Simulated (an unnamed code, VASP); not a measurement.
# GaP in VASP and in the unnamed code

```xyz
4
Lattice="1.8458 1.0657 6.3661 -1.8458 1.0657 6.3661 0.0000 -2.1314 6.3661" Properties=species:S:1:pos:R:3 pbc="T T T"
Ga    0.0000    0.0000    8.3190
Ga    0.0000    0.0000   10.7794
P     0.0000    0.0000    1.0983
P     0.0000    0.0000   18.0001
```

Alike in both runs: task single point; functional PBE; k mesh 9 × 9 × 9; occupations gaussian, width 0.05 eV; no spin polarisation.

```csv
,VASP,unnamed code
version,VASP 6.6.1,unnamed code
potentials or method,"VASP PAW PBE potentials, release 64 (Ga_d, P)","scalar-relativistic, plane waves, PAW"
plane-wave cutoff (eV),520,420
valence electrons in the cell,36,36
```

```csv
,VASP,unnamed code,unnamed code less VASP
gap on the k mesh at the Fermi level (eV),0.66,0.65,-0.006
least direct gap on the mesh (eV),1.60,1.59,-0.007
pressure (GPa),10.1,10.2,+0.13
"traceless stress, the component that is largest in VASP (GPa)",-5.54,-5.49,+0.045
rms of the force components (eV/Å),0.264,0.259,-0.0056
```

Atom by atom the forces differ by 0.014 eV/Å (rms over components). With one functional, cell and mesh, what is left measures potentials, basis and numerics.

Time and hardware:

- unnamed code: 9.1 s of wall time on 1 thread of an Intel Xeon Platinum 8259CL (Skylake/Cascade Lake), started by `dft run input.yaml --threads 1 --pin off --max-ram 2048MiB --backend cpu --events-out ev --progress --plain --runs-dir out`.

Each time is that of a single run on a host shared with other jobs, which can slow it. A time includes anything else that the run computed. The unnamed code was a development build. These times show the scale of the cost.
